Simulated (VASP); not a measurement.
Wanted: the native input for a VASP 6.6.1 run.

| Item | Value |
| --- | --- |
| Task | single point |
| Functional | r2SCAN |
| Potentials or basis | VASP PAW PBE potentials, release 64 (W_sv, S) |
| Cutoff | 520 eV |
| k mesh | 12 × 12 × 2 |
| Occupations | gaussian, width 0.02 eV |
| Spin | no spin polarisation |
| Dipole correction | no |
| Further INCAR settings | ALGO = Normal; EDIFF = 1e-07; NBANDS = 35 |

WS2:

```xyz
6
Lattice="3.1816 0.0000 0.0000 -1.5908 2.7554 0.0000 0.0000 0.0000 13.0674" Properties=species:S:1:pos:R:3 pbc="T T T"
W     0.0000    1.8369    3.2668
W     1.5908    0.9185    9.8005
S     0.0000    1.8369    8.2410
S     1.5908    0.9185    1.7074
S     0.0000    1.8369   11.3600
S     1.5908    0.9185    4.8263
```

One way to write it, as run:

POSCAR

```
WS2
1.0
    3.1816189153      0.0000000000      0.0000000000
   -1.5908094576      2.7553628058      0.0000000000
    0.0000000000      0.0000000000     13.0673801601
W S
2 4
Direct
    0.3333333333      0.6666666667      0.2500000000
    0.6666666667      0.3333333333      0.7500000000
    0.3333333333      0.6666666667      0.6306574699
    0.6666666667      0.3333333333      0.1306574699
    0.3333333333      0.6666666667      0.8693425301
    0.6666666667      0.3333333333      0.3693425301
```

INCAR.step1

```
ALGO = Normal
EDIFF = 1E-4
ENCUT = 520
GGA = PE
ISMEAR = 0
LASPH = T
LCHARG = F
LREAL = F
LWAVE = T
NBANDS = 35
NELM = 80
PREC = Accurate
SIGMA = 0.02
```

INCAR.step2

```
ALGO = Normal
EDIFF = 1E-7
ENCUT = 520
ISIF = 2
ISMEAR = 0
ISTART = 1
LASPH = T
LCHARG = F
LMIXTAU = T
LREAL = F
LWAVE = F
METAGGA = R2SCAN
NBANDS = 35
NELM = 80
PREC = Accurate
SIGMA = 0.02
```

KPOINTS

```
k-points
0
Gamma
  12 12 2
```

Potentials or basis: VASP PAW PBE potentials, release 64 (W_sv, S).

Command:

```sh
$ cat potpaw_PBE.64/W_sv/POTCAR potpaw_PBE.64/S/POTCAR > POTCAR
$ cp INCAR.step1 INCAR
$ mpirun -np 1 vasp_std > vasp.out
$ cp INCAR.step2 INCAR
$ mpirun -np 1 vasp_std > vasp.out
```

It gave:

```json
{"Pressure": "0.2 GPa", "Largest force": "0.021 eV/Å", "Band gap on the k mesh": "1.38 eV (least direct gap 1.88 eV)"}
```

Caveat: the PAW data sets were made with another functional, which shifts forces and pressure a little; spin-orbit coupling is left out, which moves the levels of the heavy elements.

Wall time 3 min on 1 thread of Intel(R) Xeon(R) 6975P-C (Granite Rapids), on a shared host, peak memory 0.31 GiB.
